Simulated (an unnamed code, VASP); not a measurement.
# Sr2Mg in VASP and in the unnamed code

```xyz
3
Lattice="-2.1182 2.1182 7.2475 2.1182 -2.1182 7.2475 2.1182 2.1182 -7.2475" Properties=species:S:1:pos:R:3 pbc="T T T"
Sr    0.0000    0.0000    5.1897
Sr    0.0000    0.0000    9.3053
Mg    0.0000    0.0000    0.0000
```

Change from the starting cell: volume scaled by 1, crystal datasets.

Alike in both runs: task electric field gradients; functional PBEsol; k mesh 12 × 12 × 12; occupations fermi-dirac, width 0.05 eV; no spin polarisation.

```csv
,VASP,unnamed code
version,VASP 6.6.1,unnamed code
potentials or method,"VASP PAW PBE potentials, release 64 (Sr_sv, Mg), cutoff 520 eV","all-electron PAW with datasets made for the crystal, scalar-relativistic"
```

```tsv
	VASP	unnamed code	unnamed code less VASP
pressure (GPa)	-0.9	-0.9	-0.01
traceless stress, the component that is largest in VASP (GPa)	0.08	0.08	-0.001
size of Vzz on the site where it differs most (V/Å²)	2.1	2.6	+0.46
```

VASP's potentials were made for PBE, not for PBEsol. The unnamed code ran all-electron here, and VASP with PAW potentials.

Cost of the runs:

|  | VASP | unnamed code |
| --- | --- | --- |
| wall time | not given | 33 s |
| run on | 1 core | 1 thread |
| processor | Intel Xeon 8259CL | Arm Neoverse V1 |
| launch command | `mpirun -np 1 vasp_std > vasp.out` | `dft run input.yaml --threads 1 --pin off --max-ram 3072MiB --backend cpu --events-out ev --progress --plain --runs-dir out` |

Each time is that of a single run on a host shared with other jobs, which can slow it. A run may also have computed things that aren't shown. The unnamed code was a development build. These times show the scale of the cost.
